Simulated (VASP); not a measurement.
Wanted: the native input for a VASP 6.6.1 run.

* Task: single point
* Functional: PBE
* Potentials or basis: VASP PAW PBE potentials, release 64 (Al, C)
* Cutoff: 600 eV
* k mesh: 12 × 12 × 8
* Occupations: gaussian, width 0.1 eV
* Spin: no spin polarisation
* Dipole correction: no
* Further INCAR settings: ALGO = Normal; EDIFF = 1e-06; NBANDS = 23

The structure of Al3C lies in POSCAR:

```
Al3C
1.0
    5.2288703434      0.0000000000      0.0000000000
   -2.6144351717      4.5283345505      0.0000000000
    0.0000000000      0.0000000000      4.5782107541
Al C
6 2
Direct
    0.3232086947      0.0000000000      0.0000000000
    0.3232086947      0.3232086947      0.5000000000
    0.0000000000      0.3232086947      0.0000000000
    0.6767913053      0.0000000000      0.5000000000
    0.6767913053      0.6767913053      0.0000000000
    0.0000000000      0.6767913053      0.5000000000
    0.3333333333      0.6666666667      0.2500000000
    0.6666666667      0.3333333333      0.7500000000
```

One way to write it, as run:

INCAR

```
SYSTEM = Al3C
ALGO = Normal
EDIFF = 1E-6
ENCUT = 600
GGA = PE
GGA_COMPAT = .False.
ISIF = 2
ISMEAR = 0
LASPH = .True.
LCHARG = .True.
LELF = .True.
LREAL = .False.
LVHAR = .True.
LWAVE = .False.
NBANDS = 23
NELM = 120
PREC = Accurate
SIGMA = 0.1
```

KPOINTS

```
k-points
0
Gamma
  12 12 8
  0 0 0
```

Potentials or basis: VASP PAW PBE potentials, release 64 (Al, C).

The run is started by

```console
$ cat potpaw_PBE.64/Al/POTCAR potpaw_PBE.64/C/POTCAR > POTCAR
$ mpirun -np 1 vasp_std > vasp.out
```

It gave:

```json
{"Pressure": "-0.1 GPa", "Band gap on the k mesh": "zero (bands 13 and 14 overlap by 3.16 eV)"}
```

Wall time 110 s on 1 thread of Intel(R) Xeon(R) 6975P-C (Granite Rapids), with other jobs on the host, peak memory 0.39 GiB.
